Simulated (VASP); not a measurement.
Input of a VASP 6.6.1 run:

File INCAR:

```
ALGO = Normal
DIPOL = 0.5 0.5 0.304
EDIFF = 1E-6
ENCUT = 520
GGA = PE
IDIPOL = 3
ISIF = 2
ISMEAR = -1
LASPH = True
LCHARG = True
LDIPOL = True
LELF = True
LREAL = False
LVACPOTAV = True
LVHAR = True
LWAVE = False
NBANDS = 19
NELM = 60
PREC = Accurate
SIGMA = 0.02
```

KPOINTS

```
k-points
0
Gamma
  12 12 1
```

File POSCAR:

```
CrSeO
1.0
    2.9320193331      0.0000000000      0.0000000000
   -1.4660096666      2.5392032269      0.0000000000
    0.0000000000      0.0000000000     29.6375219608
Cr O Se
1 1 1
Direct
    0.3333333333      0.6666666667      0.3120832797
    0.6666666667      0.3333333333      0.3451029179
    0.6666666667      0.3333333333      0.2538211409
```

Potentials or basis: VASP PAW PBE potentials, release 64 (Cr_pv, O, Se).

Run with:

```bash
$ cat potpaw_PBE.64/Cr_pv/POTCAR potpaw_PBE.64/O/POTCAR potpaw_PBE.64/Se/POTCAR > POTCAR
$ mpirun -np 1 vasp_std > vasp.out
```

(1) What does it give for the band gap on the k mesh?

(2) Estimate the largest force.

Results:

(1) zero (bands 12 and 13 overlap by 0.32 eV).

(2) 0.051 eV/Å.

Caveat: the run has no spin polarisation; semilocal functionals often make such compounds metallic where correlation or magnetic order opens a gap, which also shifts bond lengths.

Cost: the PBE single point behind this (3 atoms in its input) took 82 s of wall time on one MPI rank of Intel Xeon 6975P-C (Granite Rapids). The host was shared with other jobs.
